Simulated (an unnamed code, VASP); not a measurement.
**ZrH in VASP and in the unnamed code**

```
CELL_PARAMETERS angstrom
3.24279 0.00000 0.00000
0.00000 3.24279 0.00000
0.00000 0.00000 4.94800
ATOMIC_POSITIONS crystal
Zr 0.00000 0.50000 0.00000
Zr 0.50000 0.00000 0.50000
H 0.00000 0.00000 0.75000
H 0.00000 0.00000 0.25000
```

Alike in both runs: task single point; functional r2SCAN; k mesh 14 × 14 × 8; occupations gaussian, width 0.1 eV; no spin polarisation.

|  | VASP | unnamed code |
| --- | --- | --- |
| version | VASP 6.6.1 | unnamed code |
| potentials or method | VASP PAW PBE potentials, release 64 (Zr_sv, H), cutoff 520 eV | scalar-relativistic, plane waves, PAW |
| valence electrons in the cell | 26 | 26 |

The unnamed code gave:

| Property | Result |
| --- | --- |
| gap on the k mesh at the Fermi level (eV) | none |
| pressure (GPa) | 0.9 |
| traceless stress, the component that is largest in VASP (GPa) | 0.46 |

Which values does VASP return?

gap on the k mesh at the Fermi level (eV): none; pressure (GPa): 0.9; traceless stress, the component that is largest in VASP (GPa): 0.43.

VASP's potentials were made for PBE, not for r2SCAN. A gap of «none» marks a metal or a gap that the smearing closes. The functional is the same, so the differences come from potentials, cutoffs and numerics.

Cost of the runs:

|  | VASP | unnamed code |
| --- | --- | --- |
| wall time | not given | 24 s |
| run on | 1 core | 1 thread |
| processor | Intel Xeon 6975P-C (Granite Rapids) | Arm Neoverse V1 |
| launch command | `mpirun -np 1 vasp_std > vasp.out` | `dft run input.yaml --threads 1 --pin off --max-ram 2560MiB --backend cpu --events-out ev --progress --plain --runs-dir out` |

Each time is that of a single run on a host shared with other jobs, which can slow it. A run may also have computed things that aren't shown. The unnamed code was a development build.
